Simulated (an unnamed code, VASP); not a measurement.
## Si2As3 in VASP and in the unnamed code

```
Si As
1.0
     3.67982    0.00000    0.00000
    -1.83991    3.18682    0.00000
     0.00000    0.00000   22.76476
Si As
4 6
Cartesian
  0.0000 0.0000 16.9862
  0.0000 0.0000 14.6220
  0.0000 0.0000 5.7786
  0.0000 0.0000 8.1427
  0.0000 2.1245 0.6857
  1.8399 1.0623 22.0790
  0.0000 2.1245 18.0925
  0.0000 2.1245 13.5159
  1.8399 1.0623 4.6723
  1.8399 1.0623 9.2488
```

Alike in both runs: functional PBE; k mesh 12 × 12 × 2; no spin polarisation.

The unnamed code relaxed the structure, and its values are those at the end. VASP's run is a single point on that final structure, the one shown.

|  | VASP | unnamed code |
| --- | --- | --- |
| version | VASP 6.6.1 | unnamed code |
| potentials or method | VASP PAW PBE potentials, release 64 (Si, As_d) | scalar-relativistic, plane waves, PAW |
| plane-wave cutoff (eV) | 510 | 420 |
| occupations | gaussian, width 0.01 eV | fixed |
| valence electrons in the cell | 106 | 106 |

|  | VASP | unnamed code | unnamed code less VASP |
| --- | --- | --- | --- |
| gap on the k mesh at the Fermi level (eV) | 1.01 | 1.01 | +0.007 |
| least direct gap on the mesh (eV) | 1.28 | 1.30 | +0.018 |
| pressure (GPa) | 0.0 | 0.0 | +0.05 |
| rms of the force components (eV/Å) | 0.007 | 0.000 | -0.0068 |

Cost of the runs:

- unnamed code: 5.3 min of wall time on 3 threads of an Intel Xeon at 2.5 GHz (Skylake/Cascade Lake), started by `dft run input.yaml --threads 3 --pin off --max-ram 7680MiB --backend cpu --events-out ev --progress --plain --runs-dir out`.

Each time is that of a single run on a shared host, so it is rough. The unnamed code's time covers its whole relaxation, of 6 steps. The unnamed code was a development build.
